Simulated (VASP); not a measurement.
# CaSe (Pm-3m) in VASP: a series of runs, part 2 of 2

VASP 6.6.1. The steps go on from the part before.

## Step 4: Single point, r2SCAN

File POSCAR:

```
CaSe
1.0
    3.6347849234      0.0000000000      0.0000000000
    0.0000000000      3.6347849234      0.0000000000
    0.0000000000      0.0000000000      3.6347849234
Ca Se
1 1
Direct
    0.0000000000      0.0000000000      0.0000000000
    0.5000000000      0.5000000000      0.5000000000
```

File INCAR.step1:

```
PREC = Accurate ; ENCUT = 550
ISMEAR = 0 ; SIGMA = 0.01
LREAL = F ; LASPH = T
NELM = 120 ; NBANDS = 15
GGA = PE ; ALGO = Normal
EDIFF = 1E-5 ; LWAVE = T
LCHARG = F ; GGA_COMPAT = F
```

File INCAR.step2:

```
PREC = Accurate ; ENCUT = 550
EDIFF = 1E-6 ; ISMEAR = 0
SIGMA = 0.01 ; LREAL = F
LASPH = T ; NELM = 120
ALGO = Normal ; ISIF = 2
LWAVE = F ; LCHARG = F
METAGGA = R2SCAN ; LMIXTAU = T
NBANDS = 15 ; ISTART = 1
GGA_COMPAT = F
```

File KPOINTS:

```
Automatic mesh
0
Gamma
  4 4 4
```

Potentials or basis: VASP PAW PBE potentials, release 64 (Ca_sv, Se).

Launch:

```console
> cat potpaw_PBE.64/Ca_sv/POTCAR potpaw_PBE.64/Se/POTCAR > POTCAR
> cp INCAR.step1 INCAR
> mpirun -np 1 vasp_std > vasp.out
> cp INCAR.step2 INCAR
> mpirun -np 1 vasp_std > vasp.out
```

OUTCAR:

```text
PREC = Accurate
   ENCUT = 550
   EDIFF = 1E-6
   ISMEAR = 0
   LREAL = F
   LASPH = T
   NELM = 120
   ISIF = 2
   METAGGA = R2SCAN
   ISTART = 1

 ion  position               nearest neighbor table
   1  0.000  0.000  0.000-
   2  0.500  0.500  0.500-

  LATTYP: Found a simple cubic cell.
 ALAT       =     3.6347849234

  Lattice vectors:

 A1 = (   3.6347849234,   0.0000000000,   0.0000000000)
 A2 = (   0.0000000000,   3.6347849234,   0.0000000000)
 A3 = (   0.0000000000,   0.0000000000,   3.6347849234)

Analysis of symmetry for initial positions (statically):
=====================================================================
 Subroutine PRICEL returns:
 Original cell was already a primitive cell.

 Routine SETGRP: Setting up the symmetry group for a
 simple cubic supercell.

 Subroutine GETGRP returns: Found 48 space group operations
 (whereof 48 operations were pure point group operations)
 out of a pool of 48 trial point group operations.

[... 157 lines left out ...]
      1     -38.9508      2.00000
      2     -19.0080      2.00000
      3     -19.0080      2.00000
      4     -19.0080      2.00000
      5      -9.3919      2.00000
      6       3.1964      2.00000
      7       3.1964      2.00000
      8       3.1964      2.00000
      9       5.5847      0.00000
     10       5.5847      0.00000
     11       6.9660      0.00000
     12       8.9160      0.00000
     13       8.9160      0.00000
     14       8.9160      0.00000
[... 149 lines left out ...]
      2     -19.1191      2.00000
      3     -19.1191      2.00000
      4     -19.1191      2.00000
      5      -7.6866      2.00000
      6       0.3139      2.00000
      7       0.3139      2.00000
      8       0.3139      2.00000
      9       8.4488      0.00000
     10       8.4488      0.00000
     11       8.4488      0.00000
     12       9.9589      0.00000
     13       9.9589      0.00000
     14      10.3554      0.00000
     15      10.3554      0.00000

------------------------ aborting loop because EDIFF is reached ----------------------------------------

  FORCE on cell =-STRESS in cart. coord.  units (eV):
  Direction    XX          YY          ZZ          XY          YZ          ZX
  --------------------------------------------------------------------------------------
  -------------------------------------------------------------------------------------
  Total        0.1538674      0.1538674      0.1538674     -0.0000000      0.0000000      0.0000000
  in kB        5.1335878      5.1335878      5.1335878     -0.0000000      0.0000000      0.0000000
  external PRESSURE =       5.1335878 kB  Pullay stress =       0.0000000 kB

 VOLUME and BASIS-vectors are now :
 -----------------------------------------------------------------------------
  energy-cutoff  :      550.00
  volume of cell :       48.02
      direct lattice vectors                 reciprocal lattice vectors
     3.634784923  0.000000000  0.000000000     0.275119442  0.000000000  0.000000000
     0.000000000  3.634784923  0.000000000     0.000000000  0.275119442  0.000000000
     0.000000000  0.000000000  3.634784923     0.000000000  0.000000000  0.275119442

 POSITION                                       TOTAL-FORCE (eV/Angst)
 -----------------------------------------------------------------------------------
      0.00000      0.00000      0.00000         0.000000      0.000000      0.000000
      1.81739      1.81739      1.81739         0.000000      0.000000      0.000000
 -----------------------------------------------------------------------------------
    total drift:                               -0.000000      0.000000      0.000000

  FREE ENERGIE OF THE ION-ELECTRON SYSTEM (eV)
  ---------------------------------------------------
  free  energy   TOTEN  =       -25.1660365667 eV

  energy  without entropy=      -25.1660365667  energy(sigma->0) =      -25.16603657
```

OSZICAR.step1:

```text
N       E                     dE             d eps       ncg     rms          rms(c)
DAV:   1     0.105736747916E+03    0.10574E+03   -0.75861E+03   300   0.103E+03
DAV:   2    -0.450146203994E+01   -0.11024E+03   -0.10453E+03   363   0.252E+02
DAV:   3    -0.871241748323E+01   -0.42110E+01   -0.41496E+01   420   0.453E+01
DAV:   4    -0.890000660660E+01   -0.18759E+00   -0.18757E+00   401   0.809E+00
DAV:   5    -0.890099437445E+01   -0.98777E-03   -0.98775E-03   399   0.620E-01    0.450E+00
DAV:   6    -0.873962252899E+01    0.16137E+00   -0.16635E-01   328   0.252E+00    0.261E+00
DAV:   7    -0.872632323990E+01    0.13299E-01   -0.91065E-02   392   0.201E+00    0.854E-01
DAV:   8    -0.872883156801E+01   -0.25083E-02   -0.18113E-02   300   0.950E-01    0.123E-01
DAV:   9    -0.872867503956E+01    0.15653E-03   -0.11172E-03   384   0.324E-01    0.637E-02
DAV:  10    -0.872875283798E+01   -0.77798E-04   -0.23777E-04   321   0.109E-01    0.179E-02
DAV:  11    -0.872878408527E+01   -0.31247E-04   -0.62449E-05   315   0.594E-02    0.162E-02
DAV:  12    -0.872878255146E+01    0.15338E-05   -0.22607E-06   185   0.921E-03
   1 F= -.87287826E+01 E0= -.87287826E+01  d E =-.183503E-37
```

Wall time 40 s (1 thread of AMD EPYC 7R43 (Zen 3), shared host); peak memory 0.13 GiB.

What came out:

- Free energy: -25.1660 eV
- Pressure: 0.5 GPa
- Band gap on the k mesh: 1.21 eV

Levels at points of the mesh, in eV from the valence-band top:
```tsv
k point	band 5	band 6	band 7	band 8	band 9	band 10	band 11	band 12
(0.00, 0.00, 0.00)	-13.48	-0.89	-0.89	-0.89	1.50	1.50	2.88	4.83
(0.50, 0.00, 0.00)	-12.71	-4.96	-1.04	-1.04	2.46	5.10	5.25	5.36
(0.50, 0.50, 0.00)	-12.38	-3.64	-3.64	0.00	1.21	3.46	3.59	3.59
(0.50, 0.50, 0.50)	-11.77	-3.77	-3.77	-3.77	4.36	4.36	4.36	5.87
```

Caveat: the k points lie up to 0.43 Å⁻¹ apart; the PAW data sets were made with another functional, which shifts forces and pressure a little. A k mesh can miss the band edges.

## Step 5: Single point, PBE

File INCAR:

```
PREC = Accurate
ENCUT = 500
EDIFF = 1E-6
ISMEAR = 0
SIGMA = 0.01
LREAL = F
LASPH = T
NELM = 120
ALGO = Normal
ISIF = 2
LWAVE = F
LCHARG = F
GGA = PE
NBANDS = 15
GGA_COMPAT = F
```

File KPOINTS:

```
Automatic mesh
0
Gamma
  8 8 8
```

POSCAR is that of step 4.

Launch:

```console
> cat potpaw_PBE.64/Ca_sv/POTCAR potpaw_PBE.64/Se/POTCAR > POTCAR
> mpirun -np 1 vasp_std > vasp.out
```

Run time: 22 s. Hardware: 1 thread of AMD EPYC 7R43 (Zen 3), shared host; peak memory 0.13 GiB.

The run converged. Its results:

```
Free energy            : -8.8008 eV
Pressure               : 0.8 GPa
Band gap on the k mesh : 0.76 eV
```

Levels at points of the mesh, in eV from the valence-band top:
| k point | band 5 | band 6 | band 7 | band 8 | band 9 | band 10 | band 11 | band 12 |
| --- | --- | --- | --- | --- | --- | --- | --- | --- |
| (0.00, 0.00, 0.00) | -13.04 | -0.87 | -0.87 | -0.87 | 1.09 | 1.09 | 2.09 | 4.38 |
| (0.50, 0.00, 0.00) | -12.30 | -4.91 | -1.05 | -1.05 | 2.01 | 4.63 | 4.63 | 4.80 |
| (0.50, 0.50, 0.00) | -11.99 | -3.56 | -3.56 | 0.00 | 0.76 | 2.94 | 3.17 | 3.17 |
| (0.50, 0.50, 0.50) | -11.43 | -3.70 | -3.70 | -3.70 | 3.85 | 3.85 | 3.85 | 5.43 |

A k mesh can miss the band edges.

## Step 6: Summary

| level | potentials or basis | k mesh | cutoff (eV) | gap on the mesh (eV) | pressure (GPa) |
| --- | --- | --- | --- | --- | --- |
| PBE | VASP PAW PBE potentials, release 64 (Ca_sv, Se) | 4 × 4 × 4 | 500 | 0.73 | 1.2 |
| LDA | VASP PAW LDA potentials, release 64 (Ca_sv, Se) | 4 × 4 × 4 | 500 | 0.57 | -3.3 |
| r2SCAN | VASP PAW PBE potentials, release 64 (Ca_sv, Se) | 4 × 4 × 4 | 550 | 1.21 | 0.5 |
| PBE | VASP PAW PBE potentials, release 64 (Ca_sv, Se) | 8 × 8 × 8 | 500 | 0.76 | 0.8 |

Alike in all rows: task single point; no spin polarisation; cell as given; smearing gaussian 0.01 eV.

Caveats: some runs use coarse meshes; the PAW data sets were made with another functional, which shifts forces and pressure a little (at least some runs).

Total energies depend on the potentials used, so only differences within one code and one set of settings carry meaning.
